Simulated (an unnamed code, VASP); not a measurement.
SbPb: VASP beside the unnamed code

```
Sb Pb
1.0
     0.00000    3.10144    3.10144
     3.10144    0.00000    3.10144
     3.10144    3.10144    0.00000
Sb Pb
1 1
Direct
  0.50000 0.50000 0.50000
  0.00000 0.00000 0.00000
```

Alike in both runs: task single point; functional LDA; k mesh 12 × 12 × 12; occupations gaussian, width 0.15 eV; no spin polarisation.

|  | VASP | unnamed code |
| --- | --- | --- |
| version | VASP 6.6.1 | unnamed code |
| potentials or method | VASP PAW LDA potentials, release 64 (Sb, Pb_d) | scalar-relativistic, plane waves, PAW |
| plane-wave cutoff (eV) | 500 | 420 |
| valence electrons in the cell | 19 | 29 |

```csv
,VASP,unnamed code,unnamed code less VASP
gap on the k mesh at the Fermi level (eV),none,none,-
pressure (GPa),0.1,0.0,-0.07
```

LDA's correlation is that of Perdew and Zunger in VASP and of Perdew and Wang (1992) in the unnamed code. A gap of «none» marks a metal or a gap that the smearing closes. VASP's potentials hold 19 valence electrons a cell and the unnamed code's 29, so a difference there can come from the potentials and not from the codes.

Spin-orbit coupling is off throughout.

How long it took:

- unnamed code: 2 s of wall time on 1 thread of an Intel Xeon 6975P-C (Granite Rapids), started by `dft run input.yaml --threads 1 --pin off --max-ram 2048MiB --backend cpu --events-out ev --progress --plain --runs-dir out`.

Each run was timed once on a shared host, so it is rough. A run may also have computed things that aren't shown. The unnamed code was a development build. These times show the scale of the cost.
